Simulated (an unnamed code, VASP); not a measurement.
## Sc3B2P: VASP beside the unnamed code

```
CELL_PARAMETERS angstrom
2.24995 -2.28999 0.00000
2.24995 2.28999 0.00000
0.00000 0.00000 9.44223
ATOMIC_POSITIONS crystal
Sc 0.00000 0.00000 0.82040
Sc 0.00000 0.00000 0.17960
Sc 0.50000 0.50000 0.50000
B 0.50000 0.50000 0.77580
B 0.50000 0.50000 0.22420
P 0.00000 0.00000 0.00000
```

Alike in both runs: task relaxation of cell and atoms; functional PBE; k mesh 6 × 6 × 2; occupations gaussian, width 0.1 eV; no spin polarisation.

|  | VASP | unnamed code |
| --- | --- | --- |
| version | VASP 6.6.1 | unnamed code |
| potentials or method | VASP PAW PBE potentials, release 64 (Sc_sv, B, P), cutoff 600 eV | scalar-relativistic, plane waves, PAW |
| valence electrons in the cell | 44 | 44 |

VASP gave:

| Item | Value |
| --- | --- |
| gap on the k mesh at the Fermi level, each at its own relaxed structure (eV) | none |
| relaxed volume (Å³/atom) | 18.91 |
| relaxed cell length with the largest relative difference (Å) | 11.498 |

Q: What did the unnamed code give for the same quantities?

A: gap on the k mesh at the Fermi level, each at its own relaxed structure (eV): none; relaxed volume (Å³/atom): 18.88; relaxed cell length with the largest relative difference (Å): 11.469.

A gap of «none» marks a metal or a gap that the smearing closes.

Noted on VASP's run: the volume moved by over 15 %.

Cost of the runs:

|  | VASP | unnamed code |
| --- | --- | --- |
| wall time | not given | 193 s |
| run on | 1 core | 1 thread |
| processor | AMD EPYC 7R13 (Zen 3) | Intel Xeon at 2.5 GHz (Skylake/Cascade Lake) |
| launch command | `mpirun -np 1 vasp_std > vasp.out` | `dft run input.yaml --threads 1 --pin off --max-ram 2560MiB --backend cpu --events-out ev --progress --plain --runs-dir out` |

Each run was timed once on a shared host, so it is rough. The unnamed code's time covers its whole relaxation, of 18 steps. The unnamed code was a development build.
